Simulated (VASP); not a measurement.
A run of VASP 6.6.1:

The input INCAR:

```
SYSTEM = Ga16CuN16
PREC     = Accurate       ! precision mode
ENCUT    = 520            ! plane-wave cutoff, eV
EDIFF    = 1E-6           ! SCF threshold, eV
ISMEAR   = 0              ! smearing method
SIGMA    = 0.01           ! smearing width, eV
LREAL    = Auto         
LASPH    = .True.         ! aspherical terms in the spheres
NELM     = 120            ! most SCF steps
ALGO     = Normal         ! electronic algorithm
ISIF     = 2              ! what is computed and relaxed
LWAVE    = .False.        ! write WAVECAR
LCHARG   = .False.        ! write CHGCAR
GGA      = PE             ! functional
NELECT   = 298.0        
NBANDS   = 172            ! bands
GGA_COMPAT= .False.
```

File KPOINTS:

```
Automatic mesh
0
Gamma
  1 1 1
  0.25 0.25 0.25
```

The input POSCAR:

```
Ga16CuN16
1.0
    6.4372426901      0.0000000029      0.0000000000
   -3.2186213475      5.5748156985      0.0000000000
    0.0000000000      0.0000000000     10.4870679900
Ga N Cu
16 16 1
Direct
    0.3510384254      0.1737447469      0.2584207426
    0.1669456372      0.3354040476      0.5005551688
    0.3353696160      0.1661837510      0.7471136519
    0.1711410937      0.3440953386      0.9899189408
    0.3348695910      0.6663476702      0.2528450988
    0.1664826461      0.8346007935      0.5006446470
    0.3351698591      0.6660249898      0.7420100628
    0.1716694451      0.8297396443      0.9897427327
    0.8273827956      0.1735736966      0.2584353160
    0.6667361611      0.3349808980      0.5048303386
    0.8351522699      0.1663487953      0.7470082181
    0.6667843974      0.3346610757      0.9978615617
    0.8277014924      0.6506533987      0.2582365520
    0.6659687072      0.8345559121      0.5006270246
    0.8350101095      0.6660718136      0.7473144366
    0.6571916699      0.8306016219      0.9902167360
    0.3353612272      0.1688243764      0.4419386763
    0.1735053717      0.3409434469      0.1891803631
    0.3361824428      0.1693619679      0.9363891037
    0.1678440815      0.3319535916      0.6877905162
    0.3333677492      0.6681192082      0.4396652231
    0.1718996817      0.8295757413      0.1895992744
    0.3337411953      0.6677958318      0.9312324837
    0.1678001346      0.8334856870      0.6879790230
    0.8329118314      0.1687739929      0.4419137198
    0.6687240524      0.3327207806      0.1870141819
    0.8325625250      0.1691597552      0.9357687902
    0.6684532126      0.3332584228      0.6897716953
    0.8325412545      0.6663376172      0.4417781693
    0.6602403963      0.8278241215      0.1890114367
    0.8320994534      0.6655552711      0.9364522497
    0.6694443797      0.8336374668      0.6877564017
    0.0013493263      0.0011093808      0.1265695809
```

Potentials or basis: VASP PAW PBE potentials, release 64 (Ga_d, N, Cu).

Run with:

```sh
$ cat potpaw_PBE.64/Ga_d/POTCAR potpaw_PBE.64/N/POTCAR potpaw_PBE.64/Cu/POTCAR > POTCAR
$ mpirun -np 1 vasp_std > vasp.out
```

Hardware: 1 thread of Intel(R) Xeon(R) Platinum 8488C (Sapphire Rapids), on a shared host.

**Question.** How long does it take, and how much memory?

**Answer.** Run time: 18 min on 1 thread of Intel(R) Xeon(R) Platinum 8488C (Sapphire Rapids), with other jobs on the host, peak memory 0.58 GiB. Counts: scf iterations 21, k points 6.
